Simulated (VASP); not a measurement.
# SnBi2O5 (Pmmn) in VASP: a series of runs

Runs on SnBi2O5. Level: PBE. Tasks: single point.

Program: VASP 6.6.1. These are calculated values, not measurements. Logs are shortened: lines on timing, memory, paths and dates and some standing lists are left out, and cuts for length are marked.

### Step 1. The cell of the first run

Symmetry: Pmmn, No. 59, orthorhombic system. The conventional cell has a = 4.055 Å, b = 10.545 Å, c = 5.699 Å, α = 90.00°, β = 90.00°, γ = 90.00°. Sn (site symmetry mm2) has 6 O at 2.06 to 2.19 Å within 2.7 Å. Bi (site symmetry m) has 7 O at 2.24 to 2.75 Å within 3.0 Å. O (site symmetry m) has 1 Sn at 2.19 Å and 3 Bi at 2.29 to 2.36 Å and 6 O at 2.74 to 2.97 Å within 3.0 Å. Within 2.8 Å of O (site symmetry m) lie 1 Sn at 2.06 Å and 3 Bi at 2.24 to 2.70 Å and 1 O at 2.74 Å. Within 2.8 Å of O (site symmetry mm2) lie 2 Sn at 2.09 Å and 2 Bi at 2.75 Å and 4 O at 2.79 Å.

### Step 2. Single point, PBE

Input file INCAR:

```
SYSTEM = SnBi2O5
ALGO = Normal
EDIFF = 1E-6
ENCUT = 600
GGA = PE
GGA_COMPAT = .FALSE.
ISIF = 2
ISMEAR = 0
KPAR = 4
LASPH = .TRUE.
LCHARG = .FALSE.
LREAL = .FALSE.
LWAVE = .FALSE.
NBANDS = 88
NELM = 120
PREC = Accurate
SIGMA = 0.02
```

Input file KPOINTS:

```
k-points
0
G
  8 4 6
  0 0 0
```

Input file POSCAR:

```
SnBi2O5
1.0
    4.0546153287      0.0000000000      0.0000000000
    0.0000000000     10.5447116059      0.0000000000
    0.0000000000      0.0000000000      5.6990492484
Sn Bi O
2 4 10
Direct
    0.5000000000      0.5000000000      0.7045525486
    0.0000000000      0.0000000000      0.2954474514
    0.0000000000      0.6759098719      0.2581735394
    0.0000000000      0.3240901281      0.2581735394
    0.5000000000      0.1759098719      0.7418264606
    0.5000000000      0.8240901281      0.7418264606
    0.5000000000      0.6642381557      0.4696530271
    0.5000000000      0.6439261758      0.9495676849
    0.5000000000      0.3357618443      0.4696530271
    0.5000000000      0.3560738242      0.9495676849
    0.0000000000      0.5000000000      0.6134153075
    0.0000000000      0.1642381557      0.5303469729
    0.0000000000      0.1439261758      0.0504323151
    0.0000000000      0.8357618443      0.5303469729
    0.0000000000      0.8560738242      0.0504323151
    0.5000000000      0.0000000000      0.3865846925
```

Potentials or basis: VASP PAW PBE potentials, release 64 (Sn_d, Bi_d, O).

Started as:

```sh
> cat potpaw_PBE.64/Sn_d/POTCAR potpaw_PBE.64/Bi_d/POTCAR potpaw_PBE.64/O/POTCAR > POTCAR
> mpirun -np 4 vasp_std > vasp.out
```

OUTCAR:

```text
SYSTEM = SnBi2O5
   EDIFF = 1E-6
   ENCUT = 600
   GGA = PE
   ISIF = 2
   ISMEAR = 0
   LASPH = .TRUE.
   LREAL = .FALSE.
   NELM = 120
   PREC = Accurate

 ion  position               nearest neighbor table
   1  0.500  0.500  0.705-   8 2.06  10 2.06  11 2.09  11 2.09   9 2.19   7 2.19   5 3.42   6 3.42
                             3 3.74   3 3.74   4 3.74   4 3.74
   2  0.000  0.000  0.295-  13 2.06  15 2.06  16 2.09  16 2.09  14 2.19  12 2.19   3 3.42   4 3.42
                             5 3.74   5 3.74   6 3.74   6 3.74
   3  0.000  0.676  0.258-  15 2.24  14 2.29   7 2.36   7 2.36   8 2.70   8 2.70  11 2.75   2 3.42
                             4 3.71   1 3.74   1 3.74   6 3.76   6 3.76   6 3.90   6 3.90
   4  0.000  0.324  0.258-  13 2.24  12 2.29   9 2.36   9 2.36  10 2.70  10 2.70  11 2.75   2 3.42
                             3 3.71   1 3.74   1 3.74   5 3.76   5 3.76   5 3.90   5 3.90
   5  0.500  0.176  0.742-  10 2.24   9 2.29  12 2.36  12 2.36  13 2.70  13 2.70  16 2.75   1 3.42
                             6 3.71   2 3.74   2 3.74   4 3.76   4 3.76   4 3.90   4 3.90
   6  0.500  0.824  0.742-   8 2.24   7 2.29  14 2.36  14 2.36  15 2.70  15 2.70  16 2.75   1 3.42
                             5 3.71   2 3.74   2 3.74   3 3.76   3 3.76   3 3.90   3 3.90
   7  0.500  0.664  0.470-   1 2.19   6 2.29   3 2.36   3 2.36
   8  0.500  0.644  0.950-   1 2.06   6 2.24   3 2.70   3 2.70
   9  0.500  0.336  0.470-   1 2.19   5 2.29   4 2.36   4 2.36
  10  0.500  0.356  0.950-   1 2.06   5 2.24   4 2.70   4 2.70
  11  0.000  0.500  0.613-   1 2.09   1 2.09   4 2.75   3 2.75
  12  0.000  0.164  0.530-   2 2.19   4 2.29   5 2.36   5 2.36
  13  0.000  0.144  0.050-   2 2.06   4 2.24   5 2.70   5 2.70
  14  0.000  0.836  0.530-   2 2.19   3 2.29   6 2.36   6 2.36
  15  0.000  0.856  0.050-   2 2.06   3 2.24   6 2.70   6 2.70
  16  0.500  0.000  0.387-   2 2.09   2 2.09   6 2.75   5 2.75

  LATTYP: Found a simple orthorhombic cell.
 ALAT       =     4.0546153287
 B/A-ratio  =     1.4055708832
 C/A-ratio  =     2.6006688061

  Lattice vectors:

 A1 = (  -4.0546153287,   0.0000000000,   0.0000000000)
 A2 = (   0.0000000000,   0.0000000000,   5.6990492484)
 A3 = (   0.0000000000,  10.5447116059,   0.0000000000)

Analysis of symmetry for initial positions (statically):
=====================================================================
 Subroutine PRICEL returns:
 Original cell was already a primitive cell.

 Routine SETGRP: Setting up the symmetry group for a
 simple orthorhombic supercell.

 Subroutine GETGRP returns: Found  8 space group operations
 (whereof  4 operations were pure point group operations)
 out of a pool of  8 trial point group operations.

The static configuration has the point symmetry C_2v.
 The point group associated with its full space group is D_2h.

Analysis of symmetry for dynamics (positions and initial velocities):
=====================================================================
 Subroutine PRICEL returns:
 Original cell was already a primitive cell.

 Routine SETGRP: Setting up the symmetry group for a
 simple orthorhombic supercell.

 Subroutine GETGRP returns: Found  8 space group operations
 (whereof  4 operations were pure point group operations)
 out of a pool of  8 trial point group operations.

The dynamic configuration has the point symmetry C_2v.
 The point group associated with its full space group is D_2h.

 Subroutine INISYM returns: Found  8 space group operations
 (whereof  4 operations are pure point group operations),
 and found     1 'primitive' translations

----------------------------------------------------------------------------------------

                                     Primitive cell

  volume of cell :     243.6614

  direct lattice vectors                    reciprocal lattice vectors
     4.054615329  0.000000000  0.000000000     0.246632521  0.000000000  0.000000000
     0.000000000 10.544711606  0.000000000     0.000000000  0.094834267  0.000000000
     0.000000000  0.000000000  5.699049248     0.000000000  0.000000000  0.175467864

  length of vectors
     4.054615329 10.544711606  5.699049248     0.246632521  0.094834267  0.175467864

  position of ions in fractional coordinates (direct lattice)
     0.500000000  0.500000000  0.704552549
     0.000000000  0.000000000  0.295447451
     0.000000000  0.675909872  0.258173539
     0.000000000  0.324090128  0.258173539
     0.500000000  0.175909872  0.741826461
     0.500000000  0.824090128  0.741826461
[... 8 lines left out ...]
     0.000000000  0.856073824  0.050432315
     0.500000000  0.000000000  0.386584693

  ion indices of the primitive-cell ions
   primitive index   ion index
                 1           1
                 2           2
                 3           3
                 4           4
                 5           5
                 6           6
[... 8 lines left out ...]
                15          15
                16          16

----------------------------------------------------------------------------------------

 KPOINTS: k-points

Automatic generation of k-mesh.
 Grid dimensions read from file:
 generate k-points for:    8    4    6

 Generating k-lattice:

  Cartesian coordinates                     Fractional coordinates (reciprocal lattice)
     0.030829065  0.000000000  0.000000000     0.125000000  0.000000000  0.000000000
     0.000000000  0.023708567  0.000000000     0.000000000  0.250000000  0.000000000
     0.000000000  0.000000000  0.029244644     0.000000000  0.000000000  0.166666667

  Length of vectors
     0.030829065  0.023708567  0.029244644

  Shift w.r.t. Gamma in fractional coordinates (k-lattice)
     0.000000000  0.000000000  0.000000000

 Subroutine IBZKPT returns following result:
 ===========================================

 Found     60 irreducible k-points:

 Following reciprocal coordinates:
            Coordinates               Weight
  0.000000  0.000000  0.000000      1.000000
  0.125000  0.000000  0.000000      2.000000
  0.250000  0.000000  0.000000      2.000000
  0.375000  0.000000  0.000000      2.000000
  0.500000  0.000000  0.000000      1.000000
  0.000000  0.250000  0.000000      2.000000
[... 16 lines left out ...]
  0.250000  0.250000  0.166667      8.000000
  0.375000  0.250000  0.166667      8.000000
 [... further k-points ...]
   k-points           NKPTS =     60   k-points in BZ     NKDIM =     60   number of bands    NBANDS=     88
   number of dos      NEDOS =    301   number of ions     NIONS =     16
   total plane-waves  NPLWV = 129024
   dimension x,y,z NGX =    32 NGY =   84 NGZ =   48
   dimension x,y,z NGXF=    64 NGYF=  168 NGZF=   96
   ions per type =               2   4  10
   NGX,Y,Z   is equivalent  to a cutoff of  13.12, 13.24, 14.00 a.u.
   NGXF,Y,Z  is equivalent  to a cutoff of  26.24, 26.49, 28.00 a.u.
 SYSTEM =  SnBi2O5
   PREC   = accura    normal or accurate (medium, high low for compatibility)
   ISTART =      0    job   : 0-new  1-cont  2-samecut
   ICHARG =      2    charge: 1-file 2-atom 10-const
   ISPIN  =      1    spin polarized calculation?
   LNONCOLLINEAR =      F non collinear calculations
   LSORBIT =      F    spin-orbit coupling
   LASPH  =      T    aspherical Exc in radial PAW
   ENCUT  =  600.0 eV  44.10 Ry    6.64 a.u.   8.10 21.06 11.38*2*pi/ulx,y,z
   NELM   =    120;   NELMIN=  2; NELMDL= -5     # of ELM steps
   EDIFF  = 0.1E-05   stopping-criterion for ELM
   LREAL  =      F    real-space projection
   EDIFFG = 0.1E-04   stopping-criterion for IOM
   NSW    =      0    number of steps for IOM
   IBRION =     -1    ionic relax: 0-MD 1-quasi-New 2-CG
   NFREE  =      0    steps in history (QN), initial steepest desc. (CG)
   ISIF   =      2    stress and relaxation
   ISYM   =      2    0-nonsym 1-usesym 2-fastsym
   POTIM  = 0.5000    time-step for ionic-motion
   TEBEG  =    0.0;   TEEND  =   0.0 temperature during run
   PSTRESS=    0.0 pullay stress
   NELECT =     148.0000    total number of electrons
   NUPDOWN=      -1.0000    fix difference up-down
   EMIN   =  10.00;   EMAX   =-10.00  energy-range for DOS
   EFERMI =   0.00;   METHOD = LEGACY
   ISMEAR =     0;   SIGMA  =   0.02  broadening in eV -4-tet -1-fermi 0-gaus
   EFERMI_NEDOS =   21; number of points for ismear=-14 and -15
   IALGO  =     38    algorithm
   IMIX   =      4    mixing-type and parameters
     AMIX     =   0.40;   BMIX     =  1.00
     AMIX_MAG =   1.60;   BMIX_MAG =  1.00
  volume/ion in A,a.u.               =      15.23       102.77
  Fermi-wavevector in a.u.,A,eV,Ry     =   1.386436  2.619984 26.153182  1.922205
  Thomas-Fermi vector in A             =   2.510752
   LORBIT       =      0    0 simple, 1 ext, 2 COOP (PROOUT), +10 PAW based schemes
   GGA     = PE    functional components
   LHFCALC =     F    Hartree Fock is set to
   AEXX    =    0.0000 exact exchange contribution
   IVDW    =     0    specifies the selected vdW correction
   LEPSILON=     F    determine dielectric tensor
   LRPA    =     F    only Hartree local field effects (RPA)
 non-spin polarized calculation
 Gauss-broadening in eV      SIGMA  =   0.02
  energy-cutoff  :      600.00
  volume of cell :      243.66
 maximum number of plane-waves:      8184
   NGX = 17   NGY = 43   NGZ = 23

 number of electron     148.0000030 magnetization

 Free energy of the ion-electron system (eV)
  ---------------------------------------------------
  ext. energy  EPLUGINS =         0.00000000
  ---------------------------------------------------
  free energy    TOTEN  =       -94.72168818 eV

  energy without entropy =      -94.72168818  energy(sigma->0) =      -94.72168818

 E-fermi :   5.6536     XC(G=0): -10.5160

 val. band max:        5.5418799431   @ k =   0.3750   0.0000   0.5000
 cond. band min:       7.7630464614   @ k =   0.0000   0.0000   0.0000
 fundamental gap:      2.2211665183
 Fermi energy:         5.6536281868

 k-point     1 :       0.0000    0.0000    0.0000
  band No.  band energies     occupation
      1     -16.5541      2.00000
      2     -16.5265      2.00000
      3     -16.4428      2.00000
      4     -16.4323      2.00000
      5     -16.4141      2.00000
      6     -16.3991      2.00000
[... 2125 lines left out ...]
     85      11.7003      0.00000
     86      11.7821      0.00000

 [... further k-points ...]

 [bands above 86 left out]

------------------------ aborting loop because EDIFF is reached ----------------------------------------

  FORCE on cell =-STRESS in cart. coord.  units (eV):
  Direction    XX          YY          ZZ          XY          YZ          ZX
  --------------------------------------------------------------------------------------
  -------------------------------------------------------------------------------------
  Total        0.1240666      0.3426021      0.1299511      0.0000000      0.0000000      0.0000000
  in kB        0.8157903      2.2527543      0.8544837      0.0000000      0.0000000      0.0000000
  external PRESSURE =       1.3076761 kB  Pullay stress =       0.0000000 kB

 VOLUME and BASIS-vectors are now :
 -----------------------------------------------------------------------------
  energy-cutoff  :      600.00
  volume of cell :      243.66
      direct lattice vectors                 reciprocal lattice vectors
     4.054615329  0.000000000  0.000000000     0.246632521  0.000000000  0.000000000
     0.000000000 10.544711606  0.000000000     0.000000000  0.094834267  0.000000000
     0.000000000  0.000000000  5.699049248     0.000000000  0.000000000  0.175467864

 POSITION                                       TOTAL-FORCE (eV/Angst)
 -----------------------------------------------------------------------------------
      2.02731      5.27236      4.01528         0.000000      0.000000     -0.023345
      0.00000      0.00000      1.68377         0.000000      0.000000      0.023345
      0.00000      7.12727      1.47134         0.000000     -0.040816     -0.023790
      0.00000      3.41744      1.47134         0.000000      0.040816     -0.023790
      2.02731      1.85492      4.22771         0.000000     -0.040816      0.023790
      2.02731      8.68979      4.22771         0.000000      0.040816      0.023790
[... 8 lines left out ...]
      0.00000      9.02705      0.28742         0.000000     -0.013643     -0.047149
      2.02731      0.00000      2.20317         0.000000      0.000000      0.011488
 -----------------------------------------------------------------------------------
    total drift:                                0.000000      0.000000      0.000000

  FREE ENERGIE OF THE ION-ELECTRON SYSTEM (eV)
  ---------------------------------------------------
  free  energy   TOTEN  =       -94.7216881797 eV

  energy  without entropy=      -94.7216881797  energy(sigma->0) =      -94.72168818
```

Wall time 8.7 min (4 MPI ranks of Intel Xeon Platinum 8259CL at 2.50GHz (Skylake/Cascade Lake), shared host); peak memory 1.1 GiB.

Results:

| Property | Result |
| --- | --- |
| Free energy | -94.7217 eV |
| Pressure | 0.1 GPa |
| Largest force | 0.049 eV/Å |
| Band gap on the k mesh | 2.22 eV (least direct gap 2.35 eV) |

Forces on the atoms (eV/Å):
```
Sn   0.000  0.000 -0.023
Sn   0.000  0.000  0.023
Bi   0.000 -0.041 -0.024
Bi   0.000  0.041 -0.024
Bi   0.000 -0.041  0.024
Bi   0.000  0.041  0.024
O    0.000  0.000 -0.009
O    0.000  0.014  0.047
O    0.000  0.000 -0.009
O    0.000 -0.014  0.047
O    0.000  0.000 -0.011
O    0.000  0.000  0.009
O    0.000  0.014 -0.047
O    0.000  0.000  0.009
O    0.000 -0.014 -0.047
O    0.000  0.000  0.011
```

Stress tensor (GPa, compression positive):
```
0.08 0.00 0.00
0.00 0.23 0.00
0.00 0.00 0.09
```

Caveat: spin-orbit coupling is left out, which moves the levels of the heavy elements. A k mesh can miss the band edges.

(Continued in part 2 of 2.)
